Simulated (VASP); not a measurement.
# K (P6_3/mmc) in VASP: single point with r2SCAN

Aim: the single point of K with r2SCAN.

All numbers are computed with VASP 6.6.1; they aren't measurements. Logs are shortened: lines on timing, memory, paths and dates and some standing lists are left out, and cuts for length are marked.

## 1. The cell of the first run

It takes space group P6_3/mmc (No. 194, hexagonal). The conventional cell has a = 4.760 Å, b = 4.760 Å, c = 7.796 Å, α = 90.00°, β = 90.00°, γ = 120.00°.

This isn't the form of K at room conditions, which is bcc.

## 2. Single point, r2SCAN

Input file POSCAR:

```
K
1.0
    4.7604445855      0.0000000000      0.0000000000
   -2.3802222928      4.1226659444      0.0000000000
    0.0000000000      0.0000000000      7.7962406998
K
2
Direct
    0.3333333333      0.6666666667      0.2500000000
    0.6666666667      0.3333333333      0.7500000000
```

Input file INCAR.step1:

```
ALGO = Normal
EDIFF = 1E-4
ENCUT = 520
GGA = PE
ISMEAR = 0
LASPH = T
LCHARG = F
LREAL = F
LWAVE = T
NBANDS = 16
NELM = 100
PREC = Accurate
SIGMA = 0.1
```

Input file INCAR.step2:

```
ALGO = Normal
EDIFF = 1E-6
ENCUT = 520
ISIF = 2
ISMEAR = 0
ISTART = 1
LASPH = T
LCHARG = F
LMIXTAU = T
LREAL = F
LWAVE = F
METAGGA = R2SCAN
NBANDS = 16
NELM = 100
PREC = Accurate
SIGMA = 0.1
```

Input file KPOINTS:

```
k-points
0
Gamma
  12 12 6
```

Potentials or basis: VASP PAW PBE potentials, release 64 (K_sv).

The run is started by

```
$ cat potpaw_PBE.64/K_sv/POTCAR > POTCAR
$ cp INCAR.step1 INCAR
$ mpirun -np 1 vasp_std > vasp.out
$ cp INCAR.step2 INCAR
$ mpirun -np 1 vasp_std > vasp.out
```

OUTCAR:

```text
EDIFF = 1E-6
   ENCUT = 520
   ISIF = 2
   ISMEAR = 0
   ISTART = 1
   LASPH = T
   LREAL = F
   METAGGA = R2SCAN
   NELM = 100
   PREC = Accurate

 ion  position               nearest neighbor table
   1  0.333  0.667  0.250-
   2  0.667  0.333  0.750-

  LATTYP: Found a hexagonal cell.
 ALAT       =     4.7604445855
 C/A-ratio  =     1.6377127304

  Lattice vectors:

 A1 = (   4.7604445855,   0.0000000000,   0.0000000000)
 A2 = (  -2.3802222928,   4.1226659444,   0.0000000000)
 A3 = (   0.0000000000,   0.0000000000,   7.7962406998)

Analysis of symmetry for initial positions (statically):
=====================================================================
 Subroutine PRICEL returns:
 Original cell was already a primitive cell.

 Routine SETGRP: Setting up the symmetry group for a
 hexagonal supercell.

 Subroutine GETGRP returns: Found 24 space group operations
 (whereof 12 operations were pure point group operations)
 out of a pool of 24 trial point group operations.

The static configuration has the point symmetry D_3d.
 The point group associated with its full space group is D_6h.

Analysis of symmetry for dynamics (positions and initial velocities):
=====================================================================
 Subroutine PRICEL returns:
 Original cell was already a primitive cell.

 Routine SETGRP: Setting up the symmetry group for a
 hexagonal supercell.

 Subroutine GETGRP returns: Found 24 space group operations
 (whereof 12 operations were pure point group operations)
 out of a pool of 24 trial point group operations.

The dynamic configuration has the point symmetry D_3d.
 The point group associated with its full space group is D_6h.

 Subroutine INISYM returns: Found 24 space group operations
 (whereof 12 operations are pure point group operations),
 and found     1 'primitive' translations

----------------------------------------------------------------------------------------

                                     Primitive cell

  volume of cell :     153.0069

  direct lattice vectors                    reciprocal lattice vectors
     4.760444586  0.000000000  0.000000000     0.210064414  0.121280746  0.000000000
    -2.380222293  4.122665944  0.000000000     0.000000000  0.242561491  0.000000000
     0.000000000  0.000000000  7.796240700     0.000000000  0.000000000  0.128266948

  length of vectors
     4.760444586  4.760444586  7.796240700     0.242561491  0.242561491  0.128266948

  position of ions in fractional coordinates (direct lattice)
     0.333333333  0.666666667  0.250000000
     0.666666667  0.333333333  0.750000000

  ion indices of the primitive-cell ions
   primitive index   ion index
                 1           1
                 2           2

----------------------------------------------------------------------------------------

 KPOINTS: k-points

Automatic generation of k-mesh.
 Grid dimensions read from file:
 generate k-points for:   12   12    6

 Generating k-lattice:

  Cartesian coordinates                     Fractional coordinates (reciprocal lattice)
     0.017505368  0.010106729  0.000000000     0.083333333 -0.000000000  0.000000000
     0.000000000  0.020213458  0.000000000     0.000000000  0.083333333  0.000000000
     0.000000000  0.000000000  0.021377825     0.000000000  0.000000000  0.166666667

  Length of vectors
     0.020213458  0.020213458  0.021377825

  Shift w.r.t. Gamma in fractional coordinates (k-lattice)
     0.000000000  0.000000000  0.000000000

 Subroutine IBZKPT returns following result:
 ===========================================

 Found     76 irreducible k-points:

 Following reciprocal coordinates:
            Coordinates               Weight
  0.000000  0.000000  0.000000      1.000000
  0.083333  0.000000  0.000000      6.000000
  0.166667  0.000000  0.000000      6.000000
  0.250000 -0.000000  0.000000      6.000000
  0.333333 -0.000000  0.000000      6.000000
  0.416667 -0.000000  0.000000      6.000000
[... 16 lines left out ...]
  0.250000 -0.000000  0.166667     12.000000
  0.333333 -0.000000  0.166667     12.000000
 [... further k-points ...]
   k-points           NKPTS =     76   k-points in BZ     NKDIM =     76   number of bands    NBANDS=     16
   number of dos      NEDOS =    301   number of ions     NIONS =      2
   total plane-waves  NPLWV =  77760
   dimension x,y,z NGX =    36 NGY =   36 NGZ =   60
   dimension x,y,z NGXF=    72 NGYF=   72 NGZF=  120
   ions per type =               2
   NGX,Y,Z   is equivalent  to a cutoff of  12.57, 12.57, 12.79 a.u.
   NGXF,Y,Z  is equivalent  to a cutoff of  25.14, 25.14, 25.59 a.u.
 SYSTEM =  unknown system
   PREC   = accura    normal or accurate (medium, high low for compatibility)
   ISTART =      1    job   : 0-new  1-cont  2-samecut
   ICHARG =      0    charge: 1-file 2-atom 10-const
   ISPIN  =      1    spin polarized calculation?
   LNONCOLLINEAR =      F non collinear calculations
   LSORBIT =      F    spin-orbit coupling
   LASPH  =      T    aspherical Exc in radial PAW
   ENCUT  =  520.0 eV  38.22 Ry    6.18 a.u.   8.85  8.85 14.50*2*pi/ulx,y,z
   NELM   =    100;   NELMIN=  2; NELMDL=  0     # of ELM steps
   EDIFF  = 0.1E-05   stopping-criterion for ELM
   LREAL  =      F    real-space projection
   EDIFFG = 0.1E-04   stopping-criterion for IOM
   NSW    =      0    number of steps for IOM
   IBRION =     -1    ionic relax: 0-MD 1-quasi-New 2-CG
   NFREE  =      0    steps in history (QN), initial steepest desc. (CG)
   ISIF   =      2    stress and relaxation
   ISYM   =      2    0-nonsym 1-usesym 2-fastsym
   POTIM  = 0.5000    time-step for ionic-motion
   TEBEG  =    0.0;   TEEND  =   0.0 temperature during run
   PSTRESS=    0.0 pullay stress
   NELECT =      18.0000    total number of electrons
   NUPDOWN=      -1.0000    fix difference up-down
   EMIN   =  10.00;   EMAX   =-10.00  energy-range for DOS
   EFERMI =   0.00;   METHOD = LEGACY
   ISMEAR =     0;   SIGMA  =   0.10  broadening in eV -4-tet -1-fermi 0-gaus
   EFERMI_NEDOS =   21; number of points for ismear=-14 and -15
   IALGO  =     38    algorithm
   IMIX   =      4    mixing-type and parameters
     AMIX     =   0.40;   BMIX     =  1.00
     AMIX_MAG =   1.60;   BMIX_MAG =  1.00
  volume/ion in A,a.u.               =      76.50       516.27
  Fermi-wavevector in a.u.,A,eV,Ry     =   0.802162  1.515866  8.754855  0.643464
  Thomas-Fermi vector in A             =   1.909787
   LORBIT       =      0    0 simple, 1 ext, 2 COOP (PROOUT), +10 PAW based schemes
   METAGGA = R2SCAN    functional components
   LHFCALC =     F    Hartree Fock is set to
   AEXX    =    0.0000 exact exchange contribution
   IVDW    =     0    specifies the selected vdW correction
   LEPSILON=     F    determine dielectric tensor
   LRPA    =     F    only Hartree local field effects (RPA)
 non-spin polarized calculation
 Gauss-broadening in eV      SIGMA  =   0.10
  energy-cutoff  :      520.00
  volume of cell :      153.01
 maximum number of plane-waves:      4144
 NGX is ok and might be reduce to    36
   NGX = 17   NGY = 17   NGZ = 29

 number of electron      18.0000002 magnetization

 Free energy of the ion-electron system (eV)
  ---------------------------------------------------
  ext. energy  EPLUGINS =         0.00000000
  ---------------------------------------------------
  free energy    TOTEN  =       -12.02733721 eV

  energy without entropy =      -12.02008145  energy(sigma->0) =      -12.02370933

 E-fermi :  -0.1744     XC(G=0):  -5.8115

 val. band max:       -0.1915446976   @ k =   0.4167   0.0833   0.1667
 cond. band min:      -0.1699125098   @ k =   0.3333   0.1667   0.3333
 fundamental gap:      0.0216321878
 Fermi energy:        -0.1744329432

 k-point     1 :       0.0000    0.0000    0.0000
  band No.  band energies     occupation
      1     -33.8257      2.00000
      2     -33.8225      2.00000
      3     -16.5590      2.00000
      4     -16.5081      2.00000
      5     -16.5081      2.00000
      6     -16.5001      2.00000
[... 8 lines left out ...]
     15       4.7479      0.00000
     16       4.7480      0.00000

 k-point     2 :       0.0833    0.0000    0.0000
  band No.  band energies     occupation
      1     -33.8255      2.00000
      2     -33.8224      2.00000
      3     -16.5577      2.00000
      4     -16.5112      2.00000
      5     -16.5091      2.00000
      6     -16.5033      2.00000
[... 8 lines left out ...]
     15       4.6122      0.00000
     16       4.8258      0.00000

 k-point     3 :       0.1667    0.0000    0.0000
  band No.  band energies     occupation
      1     -33.8250      2.00000
      2     -33.8221      2.00000
      3     -16.5539      2.00000
      4     -16.5196      2.00000
      5     -16.5118      2.00000
      6     -16.5117      2.00000
[... 8 lines left out ...]
     15       4.4936      0.00000
     16       4.7948      0.00000

 k-point     4 :       0.2500   -0.0000    0.0000
  band No.  band energies     occupation
      1     -33.8242      2.00000
      2     -33.8218      2.00000
      3     -16.5482      2.00000
      4     -16.5311      2.00000
      5     -16.5232      2.00000
      6     -16.5152      2.00000
[... 8 lines left out ...]
     15       4.6135      0.00000
     16       4.6201      0.00000

 k-point     5 :       0.3333   -0.0000    0.0000
  band No.  band energies     occupation
      1     -33.8234      2.00000
      2     -33.8215      2.00000
      3     -16.5428      2.00000
      4     -16.5416      2.00000
      5     -16.5344      2.00000
      6     -16.5185      2.00000
[... 8 lines left out ...]
     15       4.4117      0.00000
     16       4.8162      0.00000

 k-point     6 :       0.4167   -0.0000    0.0000
  band No.  band energies     occupation
      1     -33.8227      2.00000
      2     -33.8214      2.00000
      3     -16.5514      2.00000
      4     -16.5425      2.00000
      5     -16.5354      2.00000
      6     -16.5209      2.00000
[... 8 lines left out ...]
     15       4.2793      0.00000
     16       5.0059      0.00000

 k-point     7 :       0.5000   -0.0000    0.0000
  band No.  band energies     occupation
      1     -33.8224      2.00000
      2     -33.8214      2.00000
      3     -16.5546      2.00000
      4     -16.5454      2.00000
      5     -16.5326      2.00000
      6     -16.5218      2.00000
[... 8 lines left out ...]
     15       4.2341      0.00000
     16       5.0898      0.00000

 k-point     8 :       0.0833    0.0833    0.0000
  band No.  band energies     occupation
      1     -33.8251      2.00000
      2     -33.8222      2.00000
      3     -16.5551      2.00000
      4     -16.5164      2.00000
      5     -16.5124      2.00000
      6     -16.5077      2.00000
[... 8 lines left out ...]
     15       4.7023      0.00000
     16       4.7044      0.00000

 k-point     9 :       0.1667    0.0833    0.0000
  band No.  band energies     occupation
      1     -33.8245      2.00000
      2     -33.8219      2.00000
      3     -16.5504      2.00000
      4     -16.5256      2.00000
      5     -16.5206      2.00000
      6     -16.5126      2.00000
[... 8 lines left out ...]
     15       4.5610      0.00000
     16       4.6584      0.00000
[... 172 lines left out ...]
 k-point    19 :       0.3333    0.3333    0.0000
  band No.  band energies     occupation
      1     -33.8216      2.00000
      2     -33.8216      2.00000
      3     -16.5447      2.00000
      4     -16.5363      2.00000
      5     -16.5363      2.00000
      6     -16.5272      2.00000
[... 8 lines left out ...]
     15       3.0840      0.00000
     16       4.4222      0.00000

 k-point    20 :       0.0000    0.0000    0.1667
  band No.  band energies     occupation
      1     -33.8255      2.00000
      2     -33.8227      2.00000
      3     -16.5552      2.00000
      4     -16.5076      2.00000
      5     -16.5076      2.00000
      6     -16.5037      2.00000
[... 8 lines left out ...]
     15       4.6667      0.00000
     16       4.6668      0.00000

 k-point    21 :       0.0833    0.0000    0.1667
  band No.  band energies     occupation
      1     -33.8253      2.00000
      2     -33.8226      2.00000
      3     -16.5540      2.00000
      4     -16.5106      2.00000
      5     -16.5086      2.00000
      6     -16.5061      2.00000
[... 8 lines left out ...]
     15       4.4320      0.00000
     16       4.7118      0.00000

 k-point    22 :       0.1667    0.0000    0.1667
  band No.  band energies     occupation
      1     -33.8248      2.00000
      2     -33.8223      2.00000
      3     -16.5510      2.00000
      4     -16.5186      2.00000
      5     -16.5141      2.00000
      6     -16.5111      2.00000
[... 8 lines left out ...]
     15       4.4317      0.00000
     16       4.7509      0.00000

 k-point    23 :       0.2500   -0.0000    0.1667
  band No.  band energies     occupation
      1     -33.8240      2.00000
      2     -33.8220      2.00000
      3     -16.5472      2.00000
      4     -16.5291      2.00000
      5     -16.5251      2.00000
      6     -16.5144      2.00000
[... 8 lines left out ...]
     15       4.5452      0.00000
     16       4.6540      0.00000

 k-point    24 :       0.3333   -0.0000    0.1667
  band No.  band energies     occupation
      1     -33.8232      2.00000
      2     -33.8216      2.00000
      3     -16.5478      2.00000
      4     -16.5377      2.00000
      5     -16.5328      2.00000
      6     -16.5177      2.00000
[... 8 lines left out ...]
     15       4.4270      0.00000
     16       4.7798      0.00000

 [... further k-points ...]

------------------------ aborting loop because EDIFF is reached ----------------------------------------

  FORCE on cell =-STRESS in cart. coord.  units (eV):
  Direction    XX          YY          ZZ          XY          YZ          ZX
  --------------------------------------------------------------------------------------
  -------------------------------------------------------------------------------------
  Total       -0.0036831     -0.0036831     -0.0095787      0.0000000      0.0000000      0.0000000
  in kB       -0.0385670     -0.0385670     -0.1003008      0.0000000      0.0000000      0.0000000
  external PRESSURE =      -0.0591449 kB  Pullay stress =       0.0000000 kB

 VOLUME and BASIS-vectors are now :
 -----------------------------------------------------------------------------
  energy-cutoff  :      520.00
  volume of cell :      153.01
      direct lattice vectors                 reciprocal lattice vectors
     4.760444586  0.000000000  0.000000000     0.210064414  0.121280746  0.000000000
    -2.380222293  4.122665944  0.000000000     0.000000000  0.242561491  0.000000000
     0.000000000  0.000000000  7.796240700     0.000000000  0.000000000  0.128266948

 POSITION                                       TOTAL-FORCE (eV/Angst)
 -----------------------------------------------------------------------------------
     -0.00000      2.74844      1.94906         0.000000      0.000000     -0.000000
      2.38022      1.37422      5.84718        -0.000000     -0.000000      0.000000
 -----------------------------------------------------------------------------------
    total drift:                               -0.000000      0.000000     -0.000000

  FREE ENERGIE OF THE ION-ELECTRON SYSTEM (eV)
  ---------------------------------------------------
  free  energy   TOTEN  =       -12.0273372126 eV

  energy  without entropy=      -12.0200814503  energy(sigma->0) =      -12.02370933
```

Wall time 14 min (1 thread of Intel Xeon Platinum 8488C (Sapphire Rapids), shared host); peak memory 0.38 GiB.

Results:

- Free energy: -12.0273 eV
- Pressure: 0.0 GPa
- Band gap on the k mesh: zero (bands 9 and 10 overlap by 2.74 eV)

Caveat: the PAW data sets were made with another functional, which shifts forces and pressure a little.

The gap in the log of VASP goes by the Fermi energy; the results here count the filled bands.